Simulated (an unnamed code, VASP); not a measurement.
# TaS2 in VASP and in the unnamed code

File INCAR:

```
SYSTEM = TaS2
PREC     = Accurate       ! precision mode
ENCUT    = 400            ! plane-wave cutoff, eV
EDIFF    = 1E-6           ! SCF threshold, eV
ISMEAR   = 0              ! smearing method
SIGMA    = 0.04           ! smearing width, eV
LREAL    = .FALSE.        ! projectors in reciprocal space
LASPH    = .TRUE.         ! aspherical terms in the spheres
NELM     = 120            ! most SCF steps
ALGO     = Normal         ! electronic algorithm
ISIF     = 2              ! what is computed and relaxed
LWAVE    = .FALSE.        ! write WAVECAR
LCHARG   = .FALSE.        ! write CHGCAR
LDIPOL   = .TRUE.       
IDIPOL   = 3            
DIPOL    = 0.5 0.5 0.368
GGA      = PS             ! functional
IVDW     = 12             ! dispersion correction
NBANDS   = 18             ! bands
GGA_COMPAT= .FALSE.      
NELMDL   = -8
```

File KPOINTS:

```
regular mesh
0
G
  12 12 1
  0 0 0
```

File POSCAR:

```
TaS2
1.0
    3.2277827232      0.0000000000      0.0000000000
   -1.6138913616      2.7953418362      0.0000000000
    0.0000000000      0.0000000000     24.5200000000
S Ta
2 1
Direct
    0.6666666667      0.3333333333      0.3041032123
    0.6666666667      0.3333333333      0.4326713222
    0.3333333333      0.6666666667      0.3687121457
```

Input for the unnamed code:

```yaml
crystal:
  lattice:
    - [3.2277827232, 0.0, 0.0]
    - [-1.6138913616, 2.7953418362, 0.0]
    - [0.0, 0.0, 24.52]
  atoms:
    - { symbol: S, position: [0.6666666667, 0.3333333333, 0.3041032123] }
    - { symbol: Ta, position: [0.3333333333, 0.6666666667, 0.3687121457] }
    - { symbol: S, position: [0.6666666667, 0.3333333333, 0.4326713222] }
basis:
  ecutwfc: 420
kpoints:
  mp_grid: { grid: [12, 12, 1] }
hamiltonian:
  xc: pbesol
  dispersion: d3bj
  pseudopotentials: { kind: paw, paw: { folder: soft_1 } }
scf:
  occupations: { method: gaussian, width: 0.04 }
  n_extra_bands: 7
  max_iter: 160
output:
  forces: true
  eigenvalues: true
  write_density: true
  write_potential: true
  elf: true
  volumetric_format: npy
efield:
  axis: 3
  dipole_correction: true
```

Alike in both runs: task single point; functional PBEsol; dispersion D3(BJ); k mesh 12 × 12 × 1; occupations gaussian, width 0.04 eV; no spin polarisation.

|  | VASP | unnamed code |
| --- | --- | --- |
| version | VASP 6.6.1 | unnamed code |
| potentials or method | VASP PAW PBE potentials, release 64 (S, Ta_pv), cutoff 400 eV | scalar-relativistic, plane waves, PAW |
| valence electrons in the cell | 23 | 25 |

```tsv
	VASP	unnamed code	unnamed code less VASP
gap on the k mesh at the Fermi level (eV)	none	none	-
rms of the force components (eV/Å)	0.087	0.085	-0.0025
```

VASP's potentials were made for PBE, not for PBEsol, and the unnamed code warns of the same on its side. A gap of «none» marks a metal or a gap that the smearing closes. VASP's potentials hold 23 valence electrons a cell and the unnamed code's 25, so a difference there can come from the potentials and not from the codes. The unnamed code's warnings: xc potential rough in thin density.

Spin-orbit coupling is off throughout.

Cost of the runs:

|  | VASP | unnamed code |
| --- | --- | --- |
| wall time | not given | 4.6 s |
| run on | 1 core | 2 threads |
| processor | Intel Xeon Platinum 8375C (Ice Lake) | AMD EPYC 7R43 (Zen 3) |
| launch command | `mpirun -np 1 vasp_std > vasp.out` | `dft run input.yaml --threads 2 --pin off --max-ram 5120MiB --backend cpu --events-out ev --progress --plain --runs-dir out` |

Each time is that of a single run on a shared host, so it is rough. A run may also have computed things that aren't shown. The unnamed code was a development build.
